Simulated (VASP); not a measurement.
# ZnAt2 (R-3m) in VASP: further runs, part 2 of 2

VASP 6.6.1. The steps go on from the part before.

**3. Relaxation of shape and atoms at fixed volume, PBEsol**

File INCAR:

```
SYSTEM = ZnAt2
ALGO = Fast
EDIFF = 1E-6
EDIFFG = -0.01
ENCUT = 600
GGA = PS
IBRION = 2
ISIF = 4
ISMEAR = 0
LASPH = .True.
LCHARG = .False.
LREAL = .False.
LWAVE = .False.
NELM = 80
NSW = 60
PREC = Accurate
SIGMA = 0.05
```

File KPOINTS:

```
k-points
0
Gamma
  6 6 6
  0 0 0
```

File POSCAR:

```
ZnAt2
1.0
    2.0641506121      1.1917379116     10.3694113868
   -2.0641506121      1.1917379116     10.3694113868
    0.0000000000     -2.3834758232     10.3694113868
Zn At
1 2
Direct
    0.0000000000      0.0000000000      0.0000000000
    0.2795138353      0.2795138353      0.2795138353
    0.7204861647      0.7204861647      0.7204861647
```

Potentials or basis: VASP PAW PBE potentials, release 64 (Zn, At).

Run with:

```
$ cat potpaw_PBE.64/Zn/POTCAR potpaw_PBE.64/At/POTCAR > POTCAR
$ mpirun -np 1 vasp_std > vasp.out
```

OUTCAR:

```text
SYSTEM = ZnAt2
   EDIFF = 1E-6
   EDIFFG = -0.01
   ENCUT = 600
   GGA = PS
   IBRION = 2
   ISIF = 4
   ISMEAR = 0
   LASPH = .True.
   LREAL = .False.
   NELM = 80
   NSW = 60
   PREC = Accurate

 ion  position               nearest neighbor table
   1  0.000  0.000  0.000-   3 2.91   3 2.91   2 2.91   2 2.91   3 2.91   2 2.91
   2  0.280  0.280  0.280-   1 2.91   1 2.91   1 2.91
   3  0.720  0.720  0.720-   1 2.91   1 2.91   1 2.91

  LATTYP: Found a trigonal (rhomboedric) cell.
 ALAT       =    10.6398143550
 COS(alpha) =     0.9247260580

  Lattice vectors:

 A1 = (   2.0641506121,   1.1917379116,  10.3694113868)
 A2 = (  -2.0641506121,   1.1917379116,  10.3694113868)
 A3 = (   0.0000000000,  -2.3834758232,  10.3694113868)

Analysis of symmetry for initial positions (statically):
=====================================================================
 Subroutine PRICEL returns:
 Original cell was already a primitive cell.

 Routine SETGRP: Setting up the symmetry group for a
 trigonal (rhombohedral) supercell.

[... 165 lines left out ...]
  ext. energy  EPLUGINS =         0.00000000
  ---------------------------------------------------
  free energy    TOTEN  =        -5.92560971 eV

  energy without entropy =       -5.92560971  energy(sigma->0) =       -5.92560971

 E-fermi :   0.4657     XC(G=0):  -6.6946

 val. band max:        0.1977449784   @ k =   0.5000   0.5000   0.3333
 cond. band min:       1.6563007228   @ k =   0.5000   0.5000   0.0000
 fundamental gap:      1.4585557444
 Fermi energy:         0.4657037756

 k-point     1 :       0.0000    0.0000    0.0000
  band No.  band energies     occupation
      1     -14.4335      2.00000
      2     -13.9745      2.00000
      3      -6.3076      2.00000
      4      -6.3076      2.00000
      5      -6.2515      2.00000
      6      -6.1639      2.00000
[... 457 lines left out ...]
      4      -6.2344      2.00000
      5      -6.2089      2.00000
      6      -6.1567      2.00000
[... 9 lines left out ...]
     16       5.8394      0.00000
     17       6.2590      0.00000

 [... further k-points ...]
[... 5 lines left out ...]
  --------------------------------------------------------------------------------------
  -------------------------------------------------------------------------------------
  Total       -0.0329914     -0.0329914     -0.0079883      0.0000000     -0.0000000      0.0000000
  in kB       -0.3453696     -0.3453696     -0.0836255      0.0000000     -0.0000000      0.0000000
  external PRESSURE =      -0.2581216 kB  Pullay stress =       0.0000000 kB

 VOLUME and BASIS-vectors are now :
 -----------------------------------------------------------------------------
  energy-cutoff  :      600.00
  volume of cell :      153.05
      direct lattice vectors                 reciprocal lattice vectors
     2.064150612  1.191737912 10.369411387     0.242230386  0.139851779  0.032145830
    -2.064150612  1.191737912 10.369411387    -0.242230386  0.139851779  0.032145830
     0.000000000 -2.383475823 10.369411387     0.000000000 -0.279703557  0.032145830

 POSITION                                       TOTAL-FORCE (eV/Angst)
 -----------------------------------------------------------------------------------
      0.00000      0.00000      0.00000         0.000000      0.000000      0.000000
      0.00000      0.00000      8.69518         0.000000      0.000000      0.001830
      0.00000      0.00000     22.41305         0.000000      0.000000     -0.001830
 -----------------------------------------------------------------------------------
    total drift:                                0.000000     -0.000000     -0.000000

  FREE ENERGIE OF THE ION-ELECTRON SYSTEM (eV)
  ---------------------------------------------------
  free  energy   TOTEN  =        -5.9256097104 eV

  energy  without entropy=       -5.9256097104  energy(sigma->0) =       -5.92560971

 reached required accuracy - stopping structural energy minimisation
```

OSZICAR:

```text
N       E                     dE             d eps       ncg     rms          rms(c)
DAV:   1     0.165152586103E+03    0.16515E+03   -0.11689E+04  1088   0.148E+03
DAV:   2     0.782654361174E+01   -0.15733E+03   -0.15452E+03  1453   0.272E+02
DAV:   3    -0.571292216274E+01   -0.13539E+02   -0.13470E+02  1267   0.816E+01
DAV:   4    -0.613289150923E+01   -0.41997E+00   -0.41989E+00  1573   0.133E+01
DAV:   5    -0.613944150832E+01   -0.65500E-02   -0.65499E-02  1536   0.158E+00    0.676E+00
RMM:   6    -0.594693324099E+01    0.19251E+00   -0.75089E-01  1088   0.787E+00    0.470E+00
RMM:   7    -0.592773673775E+01    0.19197E-01   -0.13801E-01  1088   0.371E+00    0.122E+00
RMM:   8    -0.592720587765E+01    0.53086E-03   -0.21004E-02  1094   0.116E+00    0.324E-01
RMM:   9    -0.592562785368E+01    0.15780E-02   -0.59515E-03  1088   0.604E-01    0.148E-01
RMM:  10    -0.592561848982E+01    0.93639E-05   -0.11573E-03  1118   0.365E-01    0.543E-02
RMM:  11    -0.592561199623E+01    0.64936E-05   -0.24771E-04  1136   0.156E-01    0.124E-02
RMM:  12    -0.592561538957E+01   -0.33933E-05   -0.91376E-05  1294   0.681E-02    0.838E-03
RMM:  13    -0.592561069766E+01    0.46919E-05   -0.14603E-05  1031   0.361E-02    0.679E-03
RMM:  14    -0.592560971038E+01    0.98728E-06   -0.39638E-06   778   0.190E-02
   1 F= -.59256097E+01 E0= -.59256097E+01  d E =-.592561E+01
```

CONTCAR:

```text
ZnAt2
   1.00000000000000
     2.0641506121000002    1.1917379116000000   10.3694113867999995
    -2.0641506121000002    1.1917379116000000   10.3694113867999995
     0.0000000000000000   -2.3834758232000000   10.3694113867999995
  Zn              At
     1     2
Direct
     0.0000000000000000    0.0000000000000000    0.0000000000000000
     0.2795138353000013    0.2795138353000013    0.2795138353000013
     0.7204861646999987    0.7204861646999987    0.7204861646999987

  0.00000000E+00  0.00000000E+00  0.00000000E+00
  0.00000000E+00  0.00000000E+00  0.00000000E+00
  0.00000000E+00  0.00000000E+00  0.00000000E+00
```

Run time: 18 min. Hardware: 1 thread of Intel Xeon Platinum 8488C (Sapphire Rapids), shared host; peak memory 1.4 GiB.

What came out:

| Quantity | Value |
| --- | --- |
| Free energy | -5.9256 eV |
| Pressure after relaxing | 0.0 GPa |
| Band gap on the k mesh | 1.46 eV (least direct gap 1.82 eV) |

Final structure:
```xyz
3
Lattice="2.0642 1.1917 10.3694 -2.0642 1.1917 10.3694 0.0000 -2.3835 10.3694" Properties=species:S:1:pos:R:3 pbc="T T T"
Zn    0.0000    0.0000    0.0000
At    0.0000    0.0000    8.6952
At    0.0000    0.0000   22.4131
```

Levels at points of the mesh, in eV from the valence-band top:
| k point | band 9 | band 10 | band 11 | band 12 | band 13 | band 14 | band 15 | band 16 | band 17 |
| --- | --- | --- | --- | --- | --- | --- | --- | --- | --- |
| (0.00, 0.00, 0.00) | -1.13 | -0.18 | -0.18 | -0.04 | -0.04 | 1.81 | 3.50 | 5.06 | 5.49 |
| (0.50, 0.00, 0.00) | -3.72 | -2.01 | -1.66 | -0.79 | -0.36 | 1.47 | 4.37 | 5.54 | 5.56 |
| (0.50, 0.50, 0.00) | -3.72 | -2.01 | -1.66 | -0.78 | -0.36 | 1.46 | 4.32 | 5.43 | 5.47 |
| (0.50, 0.50, 0.50) | -1.17 | -0.18 | -0.18 | -0.04 | -0.04 | 1.95 | 3.46 | 5.03 | 5.49 |

Caveat: the PAW data sets were made with another functional, which shifts forces and pressure a little; spin-orbit coupling is left out, which moves the levels of the heavy elements. A k mesh can miss the band edges.

**4. Single point, PBEsol**

This run uses another cell than the first one, of 51.22 Å³/atom.

File INCAR:

```
PREC = Accurate
ENCUT = 520
EDIFF = 1E-6
ISMEAR = 0
SIGMA = 0.05
LREAL = False
LASPH = True
NELM = 80
ALGO = Fast
ISIF = 2
LWAVE = False
LCHARG = False
GGA = PS
NBANDS = 20
```

File KPOINTS:

```
regular mesh
0
Gamma
  6 6 6
```

File POSCAR:

```
ZnAt2
1.0
    2.3605129260      1.3628427732      7.9609476074
   -2.3605129260      1.3628427732      7.9609476074
    0.0000000000     -2.7256855465      7.9609476074
Zn At
1 2
Direct
    0.0000000000      0.0000000000      0.0000000000
    0.2500000000      0.2500000000      0.2500000000
    0.7500000000      0.7500000000      0.7500000000
```

Run with:

```
$ cat potpaw_PBE.64/Zn/POTCAR potpaw_PBE.64/At/POTCAR > POTCAR
$ mpirun -np 1 vasp_std > vasp.out
```

Run time: 5.8 min. Hardware: 1 thread of Intel Xeon Platinum 8488C (Sapphire Rapids), shared host; peak memory 0.6 GiB.

The run converged. Its results:

* Free energy: -4.5918 eV
* Pressure: -5.2 GPa
* Largest force: 1.197 eV/Å
* Band gap on the k mesh: 0.65 eV (least direct gap 0.69 eV)

Forces on the atoms (eV/Å):
```
Zn   0.000  0.000  0.000
At   0.000  0.000  1.197
At   0.000  0.000 -1.197
```

Stress tensor (GPa, compression positive):
```
-5.04  0.00  0.00
 0.00 -5.04  0.00
 0.00  0.00 -5.49
```

Levels at points of the mesh, in eV from the valence-band top:
```
           k point  band 9  band 10  band 11  band 12  band 13  band 14  band 15  band 16  band 17  band 18
(0.00, 0.00, 0.00)   -0.17    -0.10    -0.10    -0.04    -0.04     0.65     3.77     5.33     5.33     6.17
(0.50, 0.00, 0.00)   -1.81    -1.07    -0.72    -0.66    -0.32     1.19     4.45     5.46     5.76     6.29
(0.50, 0.50, 0.00)   -1.95    -0.90    -0.79    -0.20    -0.16     0.82     3.91     5.51     5.56     5.80
(0.50, 0.50, 0.50)   -0.99    -0.12    -0.12    -0.02    -0.02     1.57     3.46     5.37     5.37     6.70
```

Caveat: the cell stands under tension; the PAW data sets were made with another functional, which shifts forces and pressure a little; spin-orbit coupling is left out, which moves the levels of the heavy elements. A k mesh can miss the band edges.

**5. Single point, PBEsol**

This run uses another cell than the first one, of 50.81 Å³/atom.

File INCAR:

```
SYSTEM = ZnAt2
PREC = Accurate ; ENCUT = 520
EDIFF = 1E-6 ; ISMEAR = 0
SIGMA = 0.05 ; LREAL = .FALSE.
LASPH = .TRUE. ; NELM = 100
ALGO = Normal ; ISIF = 2
LWAVE = .FALSE. ; LCHARG = .FALSE.
GGA = PS ; NBANDS = 20
```

File KPOINTS:

```
regular mesh
0
G
  6 6 6
  0 0 0
```

File POSCAR:

```
ZnAt2
1.0
    2.0622276589      1.1906276940     10.3472035761
   -2.0622276589      1.1906276940     10.3472035761
    0.0000000000     -2.3812553880     10.3472035761
Zn At
1 2
Direct
    0.0000000000      0.0000000000      0.0000000000
    0.2793699174      0.2793699174      0.2793699174
    0.7206300826      0.7206300826      0.7206300826
```

Run with:

```
$ cat potpaw_PBE.64/Zn/POTCAR potpaw_PBE.64/At/POTCAR > POTCAR
$ mpirun -np 1 vasp_std > vasp.out
```

Wall time 10 min (1 thread of Intel Xeon Platinum 8488C (Sapphire Rapids), shared host); peak memory 0.9 GiB.

It converged, with:

* Free energy: -5.9260 eV
* Pressure: 0.0 GPa
* Band gap on the k mesh: 1.45 eV (least direct gap 1.82 eV)

Levels at points of the mesh, in eV from the valence-band top:
```csv
k point,band 10,band 11,band 12,band 13,band 14,band 15,band 16,band 17
"(0.00, 0.00, 0.00)",-0.18,-0.18,-0.04,-0.04,1.81,3.50,5.05,5.49
"(0.50, 0.00, 0.00)",-2.02,-1.67,-0.80,-0.36,1.47,4.37,5.53,5.55
"(0.50, 0.50, 0.00)",-2.02,-1.67,-0.79,-0.36,1.45,4.32,5.42,5.46
"(0.50, 0.50, 0.50)",-0.18,-0.18,-0.04,-0.04,1.96,3.46,5.02,5.49
```

Caveat: the PAW data sets were made with another functional, which shifts forces and pressure a little; spin-orbit coupling is left out, which moves the levels of the heavy elements. A k mesh can miss the band edges.

**6. The runs side by side**

```csv
task,cell,cutoff (eV),gap on the mesh (eV),pressure (GPa)
single point,"a = 10.640 Å, angles 22.4°, 3 atoms, atomic positions A",520,1.46,0.0
relaxation of shape and atoms at fixed volume,"relaxed from a = 10.640 Å, angles 22.4°, 3 atoms, atomic positions A",600,1.46,0.0
single point,"a = 8.415 Å, angles 32.6°, 3 atoms, atomic positions B",520,0.65,-5.2
single point,"a = 10.618 Å, angles 22.4°, 3 atoms, atomic positions C",520,1.45,0.0
```

Alike in all rows: level PBEsol; potentials or basis VASP PAW PBE potentials, release 64 (Zn, At); no spin polarisation; k mesh 6 × 6 × 6; smearing gaussian 0.05 eV.

Caveats: the PAW data sets were made with another functional, which shifts forces and pressure a little; spin-orbit coupling is left out, which moves the levels of the heavy elements; the cell stands under tension (at least some runs).

Total energies depend on the potentials used, so only differences within one code and one set of settings carry meaning.
